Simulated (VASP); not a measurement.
The system is Y.

```
Y
1.0
     3.64740    0.00000    0.00000
    -1.82370    3.15874    0.00000
     0.00000    0.00000    5.73060
Y
2
Direct
  0.33333 0.66667 0.25000
  0.66667 0.33333 0.75000
```

```yaml
Program: VASP 6.6.1
Task: relaxation of cell and atoms
Functional: PBEsol
Potentials_or_basis: VASP PAW PBE potentials, release 64 (Y_sv)
Cutoff: 600 eV
k_mesh: 16 × 16 × 8
Occupations: fermi-dirac, width 0.1 eV
Spin: no spin polarisation
```

At the start: pressure -2.1 GPa; volume 33.01 Å³/atom.

**Question.** Where does the relaxation end?

**Answer.** Over 15 steps the energy falls by 11.9 meV/atom and the volume is 31.29 Å³/atom (-5.2 %); space group P6_3/mmc (No. 194, to 0.1 Å) before and after.

The path:
| step | energy change (eV) | largest force (eV/Å) | pressure (GPa) | volume (Å³) |
| --- | --- | --- | --- | --- |
| 1 | 0.0000 | 0.0000 | -2.09 | 66.02 |
| 2 | -0.0231 | 0.0000 | 0.37 | 61.99 |
| 3 | -0.0237 | 0.0000 | 0.02 | 62.52 |
| 4 | -0.0237 | 0.0000 | -0.04 | 62.59 |
| 5 | -0.0238 | 0.0000 | -0.03 | 62.60 |
| 6 | -0.0237 | 0.0000 | -0.03 | 62.61 |
| 7 | -0.0238 | 0.0000 | -0.03 | 62.61 |
| 8 | -0.0238 | 0.0000 | -0.03 | 62.60 |
| 9 | -0.0238 | 0.0000 | -0.03 | 62.60 |
| 10 | -0.0238 | 0.0000 | -0.03 | 62.60 |
| 11 | -0.0238 | 0.0000 | -0.03 | 62.60 |
| 12 | -0.0238 | 0.0000 | -0.03 | 62.60 |
| 13 | -0.0238 | 0.0000 | -0.03 | 62.60 |
| 14 | -0.0238 | 0.0000 | 0.02 | 62.55 |
| 15 | -0.0238 | 0.0000 | 0.00 | 62.57 |

Final structure:
```
Y
1.0
     3.59062    0.00000    0.00000
    -1.79531    3.10957    0.00000
     0.00000    0.00000    5.60425
Y
2
Direct
  0.33333 0.66667 0.25000
  0.66667 0.33333 0.75000
```

Caveat: the PAW data sets were made with another functional, which shifts forces and pressure a little.

The PBEsol cell relaxation behind this (2 atoms in its input) took 22 min (wall time) on one MPI rank of Intel Xeon 8481C. Command: `mpirun -np 1 vasp_std > vasp.out`. The host was shared with other jobs.
